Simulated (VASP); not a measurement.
# HfWS4 (P-6m2) in VASP: notebook, part 2 of 3

VASP 6.6.1.

**3. Single point, PBE**

Input file INCAR:

```
PREC = Accurate
ENCUT = 520
EDIFF = 1E-7
ISMEAR = 0
SIGMA = 0.1
LREAL = F
LASPH = T
NELM = 80
ALGO = Normal
ISIF = 2
LWAVE = F
LCHARG = T
GGA = PE
LELF = T
LVHAR = T
NBANDS = 33
```

Input file KPOINTS:

```
Automatic mesh
0
Gamma
  6 6 4
```

Input file POSCAR:

```
HfWS4
1.0
    6.3383173179      0.0000000000      0.0000000000
   -3.1691586590      5.4891438146      0.0000000000
    0.0000000000      0.0000000000      3.2345120158
Hf W S
1 1 4
Direct
    0.6666666667      0.3333333333      0.0000000000
    0.0000000000      0.0000000000      0.0000000000
    0.3333333333      0.6666666667      0.0000000000
    0.6793840433      0.8396920216      0.5000000000
    0.1603079784      0.8396920216      0.5000000000
    0.1603079784      0.3206159567      0.5000000000
```

Potentials or basis: VASP PAW PBE potentials, release 64 (Hf_pv, W_sv, S).

On the command line:

```
> cat potpaw_PBE.64/Hf_pv/POTCAR potpaw_PBE.64/W_sv/POTCAR potpaw_PBE.64/S/POTCAR > POTCAR
> mpirun -np 1 vasp_std > vasp.out
```

Wall time 91 s (1 thread of Intel Xeon Platinum 8375C at 2.90GHz (Ice Lake), shared host); peak memory 0.26 GiB.

It converged, with:

```
Free energy            : -36.4287 eV
Pressure               : -0.1 GPa
Largest force          : 0.032 eV/Å
Band gap on the k mesh : zero (bands 24 and 25 overlap by 0.60 eV)
```

Forces on the atoms (eV/Å):
```
Hf   0.000  0.000  0.000
W    0.000  0.000  0.000
S    0.000  0.000  0.000
S   -0.028 -0.016  0.000
S    0.028 -0.016  0.000
S    0.000  0.032  0.000
```

Stress tensor (GPa, compression positive):
```
-0.03  0.00  0.00
 0.00 -0.03  0.00
 0.00  0.00 -0.19
```

Levels at points of the mesh, in eV from the Fermi level:
```tsv
k point	band 22	band 23	band 24	band 25	band 26	band 27
(0.00, 0.00, 0.00)	-1.77	-0.03	-0.03	0.70	0.76	0.94
(0.50, 0.00, 0.00)	-1.67	-1.13	-0.31	0.69	0.72	1.63
(0.00, 0.00, 0.50)	-1.04	-0.61	-0.61	0.43	0.89	1.09
(0.50, 0.00, 0.50)	-1.59	-0.85	-0.59	-0.42	0.42	0.77
```

Caveat: the k points lie up to 0.49 Å⁻¹ apart, too coarse for converged energies and pressures of a metal; spin-orbit coupling is left out, which moves the levels of the heavy elements.

**4. Single point, PBE**

This run uses another cell than the first one, of 21.79 Å³/atom.

Input file INCAR:

```
PREC     = Accurate       # precision mode
ENCUT    = 520            # plane-wave cutoff, eV
EDIFF    = 1E-7           # SCF threshold, eV
ISMEAR   = 0              # smearing method
SIGMA    = 0.1            # smearing width, eV
LREAL    = False          # projectors in reciprocal space
LASPH    = True           # aspherical terms in the spheres
NELM     = 80             # most SCF steps
ALGO     = Normal         # electronic algorithm
ISIF     = 2              # what is computed and relaxed
LWAVE    = False          # write WAVECAR
LCHARG   = False          # write CHGCAR
GGA      = PE             # functional
NBANDS   = 33             # bands
```

KPOINTS is that of step 3.

Input file POSCAR:

```
HfWS4
1.0
    5.6955487400      0.0000000000      0.0000000000
   -2.8477743700      4.9324899000      0.0000000000
    0.0000000000      0.0000000000      4.6538511300
Hf W S
1 1 4
Direct
    0.6666666700      0.3333333300      0.0000000000
    0.0000000000      0.0000000000      0.0000000000
    0.3333333300      0.6666666700      0.0000000000
    0.6595750800      0.8297875400      0.5000000000
    0.1702124600      0.8297875400      0.5000000000
    0.1702124600      0.3404249200      0.5000000000
```

Potentials or basis: VASP PAW PBE potentials, release 64 (Hf_pv, W_sv, S).

On the command line:

```
> cat potpaw_PBE.64/Hf_pv/POTCAR potpaw_PBE.64/W_sv/POTCAR potpaw_PBE.64/S/POTCAR > POTCAR
> mpirun -np 1 vasp_std > vasp.out
```

OUTCAR:

```text
PREC = Accurate
   ENCUT = 520
   EDIFF = 1E-7
   ISMEAR = 0
   LREAL = False
   LASPH = True
   NELM = 80
   ISIF = 2
   GGA = PE

 ion  position               nearest neighbor table
   1  0.667  0.333  0.000-   2 3.29   3 3.29   3 3.29   2 3.29   2 3.29   3 3.29
   2  0.000  0.000  0.000-   4 2.87   4 2.87   5 2.87   5 2.87   6 2.87   6 2.87   1 3.29   1 3.29
                             1 3.29
   3  0.333  0.667  0.000-   1 3.29   1 3.29   1 3.29
   4  0.660  0.830  0.500-   5 2.79   6 2.79   2 2.87   2 2.87
   5  0.170  0.830  0.500-   4 2.79   6 2.79   2 2.87   2 2.87
   6  0.170  0.340  0.500-   4 2.79   5 2.79   2 2.87   2 2.87

  LATTYP: Found a hexagonal cell.
 ALAT       =     5.6955487400
 C/A-ratio  =     0.8171032051

  Lattice vectors:

 A1 = (   5.6955487400,   0.0000000000,   0.0000000000)
 A2 = (  -2.8477743700,   4.9324899000,   0.0000000000)
 A3 = (   0.0000000000,   0.0000000000,   4.6538511300)

Analysis of symmetry for initial positions (statically):
=====================================================================
 Subroutine PRICEL returns:
 Original cell was already a primitive cell.

 Routine SETGRP: Setting up the symmetry group for a
 hexagonal supercell.

 Subroutine GETGRP returns: Found 12 space group operations
 (whereof 12 operations were pure point group operations)
 out of a pool of 24 trial point group operations.

The static configuration has the point symmetry D_3h.

Analysis of symmetry for dynamics (positions and initial velocities):
=====================================================================
 Subroutine PRICEL returns:
 Original cell was already a primitive cell.

 Routine SETGRP: Setting up the symmetry group for a
 hexagonal supercell.

 Subroutine GETGRP returns: Found 12 space group operations
 (whereof 12 operations were pure point group operations)
 out of a pool of 24 trial point group operations.

The dynamic configuration has the point symmetry D_3h.

 Subroutine INISYM returns: Found 12 space group operations
 (whereof 12 operations are pure point group operations),
 and found     1 'primitive' translations

----------------------------------------------------------------------------------------

                                     Primitive cell

  volume of cell :     130.7417

  direct lattice vectors                    reciprocal lattice vectors
     5.695548740  0.000000000  0.000000000     0.175575708  0.101368682  0.000000000
    -2.847774370  4.932489900  0.000000000     0.000000000  0.202737364  0.000000000
     0.000000000  0.000000000  4.653851130     0.000000000  0.000000000  0.214875803

  length of vectors
     5.695548740  5.695548742  4.653851130     0.202737364  0.202737364  0.214875803

  position of ions in fractional coordinates (direct lattice)
     0.666666670  0.333333330  0.000000000
     0.000000000  0.000000000  0.000000000
     0.333333330  0.666666670  0.000000000
     0.659575080  0.829787540  0.500000000
     0.170212460  0.829787540  0.500000000
     0.170212460  0.340424920  0.500000000

  ion indices of the primitive-cell ions
   primitive index   ion index
[... 30 lines left out ...]

 Found     21 irreducible k-points:

 Following reciprocal coordinates:
            Coordinates               Weight
  0.000000  0.000000  0.000000      1.000000
  0.166667 -0.000000  0.000000      6.000000
  0.333333  0.000000  0.000000      6.000000
  0.500000 -0.000000  0.000000      3.000000
  0.166667  0.166667  0.000000      6.000000
  0.333333  0.166667  0.000000     12.000000
[... 13 lines left out ...]
  0.333333  0.166667  0.500000     12.000000
  0.333333  0.333333  0.500000      2.000000
   k-points           NKPTS =     21   k-points in BZ     NKDIM =     21   number of bands    NBANDS=     33
   number of dos      NEDOS =    301   number of ions     NIONS =      6
   total plane-waves  NPLWV =  63504
   dimension x,y,z NGX =    42 NGY =   42 NGZ =   36
   dimension x,y,z NGXF=    84 NGYF=   84 NGZF=   72
   ions per type =               1   1   4
   NGX,Y,Z   is equivalent  to a cutoff of  12.26, 12.26, 12.86 a.u.
   NGXF,Y,Z  is equivalent  to a cutoff of  24.52, 24.52, 25.72 a.u.
 SYSTEM =  unknown system
   PREC   = accura    normal or accurate (medium, high low for compatibility)
   ISTART =      0    job   : 0-new  1-cont  2-samecut
   ICHARG =      2    charge: 1-file 2-atom 10-const
   ISPIN  =      1    spin polarized calculation?
   LNONCOLLINEAR =      F non collinear calculations
   LSORBIT =      F    spin-orbit coupling
   LASPH  =      T    aspherical Exc in radial PAW
   ENCUT  =  520.0 eV  38.22 Ry    6.18 a.u.  10.59 10.59  8.65*2*pi/ulx,y,z
   NELM   =     80;   NELMIN=  2; NELMDL= -5     # of ELM steps
   EDIFF  = 0.1E-06   stopping-criterion for ELM
   LREAL  =      F    real-space projection
   EDIFFG = 0.1E-05   stopping-criterion for IOM
   NSW    =      0    number of steps for IOM
   IBRION =     -1    ionic relax: 0-MD 1-quasi-New 2-CG
   NFREE  =      0    steps in history (QN), initial steepest desc. (CG)
   ISIF   =      2    stress and relaxation
   ISYM   =      2    0-nonsym 1-usesym 2-fastsym
   POTIM  = 0.5000    time-step for ionic-motion
   TEBEG  =    0.0;   TEEND  =   0.0 temperature during run
   PSTRESS=    0.0 pullay stress
   NELECT =      48.0000    total number of electrons
   NUPDOWN=      -1.0000    fix difference up-down
   EMIN   =  10.00;   EMAX   =-10.00  energy-range for DOS
   EFERMI =   0.00;   METHOD = LEGACY
   ISMEAR =     0;   SIGMA  =   0.10  broadening in eV -4-tet -1-fermi 0-gaus
   EFERMI_NEDOS =   21; number of points for ismear=-14 and -15
   IALGO  =     38    algorithm
   IMIX   =      4    mixing-type and parameters
     AMIX     =   0.40;   BMIX     =  1.00
     AMIX_MAG =   1.60;   BMIX_MAG =  1.00
  volume/ion in A,a.u.               =      21.79       147.05
  Fermi-wavevector in a.u.,A,eV,Ry     =   1.172242  2.215216 18.696453  1.374151
  Thomas-Fermi vector in A             =   2.308673
   LORBIT       =      0    0 simple, 1 ext, 2 COOP (PROOUT), +10 PAW based schemes
   GGA     = PE    functional components
   LHFCALC =     F    Hartree Fock is set to
   AEXX    =    0.0000 exact exchange contribution
   IVDW    =     0    specifies the selected vdW correction
   LEPSILON=     F    determine dielectric tensor
   LRPA    =     F    only Hartree local field effects (RPA)
 non-spin polarized calculation
 Gauss-broadening in eV      SIGMA  =   0.10
  energy-cutoff  :      520.00
  volume of cell :      130.74
 maximum number of plane-waves:      3545
   NGX = 21   NGY = 21   NGZ = 17

 number of electron      48.0000005 magnetization

 Free energy of the ion-electron system (eV)
  ---------------------------------------------------
  ext. energy  EPLUGINS =         0.00000000
  ---------------------------------------------------
  free energy    TOTEN  =       -33.10918871 eV

  energy without entropy =      -33.07726768  energy(sigma->0) =      -33.09322819

 E-fermi :   5.2916     XC(G=0): -10.2980

 val. band max:        5.2781963747   @ k =   0.3333   0.1667   0.2500
 cond. band min:       5.3367151303   @ k =   0.1667  -0.0000   0.2500
 fundamental gap:      0.0585187556
 Fermi energy:         5.2915929264

 k-point     1 :       0.0000    0.0000    0.0000
  band No.  band energies     occupation
      1     -69.2179      2.00000
      2     -33.4751      2.00000
      3     -33.2065      2.00000
      4     -33.2065      2.00000
      5     -27.6354      2.00000
      6     -27.1530      2.00000
[... 745 lines left out ...]
     32       7.9175      0.00000
     33       8.1916      0.00000

------------------------ aborting loop because EDIFF is reached ----------------------------------------

  FORCE on cell =-STRESS in cart. coord.  units (eV):
  Direction    XX          YY          ZZ          XY          YZ          ZX
  --------------------------------------------------------------------------------------
  -------------------------------------------------------------------------------------
  Total      -13.7840922    -13.7840922    -14.2251086      0.0000000     -0.0000000      0.0000000
  in kB     -168.9174386   -168.9174388   -174.3218838      0.0000000     -0.0000000      0.0000000
  external PRESSURE =    -170.7189204 kB  Pullay stress =       0.0000000 kB

 VOLUME and BASIS-vectors are now :
 -----------------------------------------------------------------------------
  energy-cutoff  :      520.00
  volume of cell :      130.74
      direct lattice vectors                 reciprocal lattice vectors
     5.695548740  0.000000000  0.000000000     0.175575708  0.101368682  0.000000000
    -2.847774370  4.932489900  0.000000000     0.000000000  0.202737364  0.000000000
     0.000000000  0.000000000  4.653851130     0.000000000  0.000000000  0.214875803

 POSITION                                       TOTAL-FORCE (eV/Angst)
 -----------------------------------------------------------------------------------
      2.84777      1.64416      0.00000         0.000000      0.000000     -0.000000
      0.00000      0.00000      0.00000         0.000000      0.000000     -0.000000
     -0.00000      3.28833      0.00000         0.000000      0.000000     -0.000000
      1.39359      4.09292      2.32693         1.377649      0.795386      0.000000
     -1.39359      4.09292      2.32693        -1.377649      0.795386      0.000000
      0.00000      1.67914      2.32693         0.000000     -1.590772     -0.000000
 -----------------------------------------------------------------------------------
    total drift:                                0.000008     -0.000005     -0.000000

  FREE ENERGIE OF THE ION-ELECTRON SYSTEM (eV)
  ---------------------------------------------------
  free  energy   TOTEN  =       -33.1091887114 eV

  energy  without entropy=      -33.0772676757  energy(sigma->0) =      -33.09322819
```

Run time: 2.3 min. Hardware: 1 thread of Intel Xeon Platinum 8375C at 2.90GHz (Ice Lake), shared host; peak memory 0.29 GiB.

Results:

```yaml
Free_energy: -33.1092 eV
Pressure: -17.1 GPa
Largest_force: 1.591 eV/Å
Band_gap_on_the_k_mesh: zero (bands 24 and 25 overlap by 0.64 eV)
```

Forces in eV/Å, atoms in the order of the input:
```
Hf   0.000  0.000  0.000
W    0.000  0.000  0.000
S    0.000  0.000  0.000
S    1.378  0.795  0.000
S   -1.378  0.795  0.000
S    0.000 -1.591  0.000
```

Caveat: the cell stands under tension; spin-orbit coupling is left out, which moves the levels of the heavy elements; forces of over 1 eV/Å act on the atoms, so gaps and moduli don't describe the material at rest.

[end of part 2 of 3]

The gap in the log of VASP goes by the Fermi energy; the results here count the filled bands.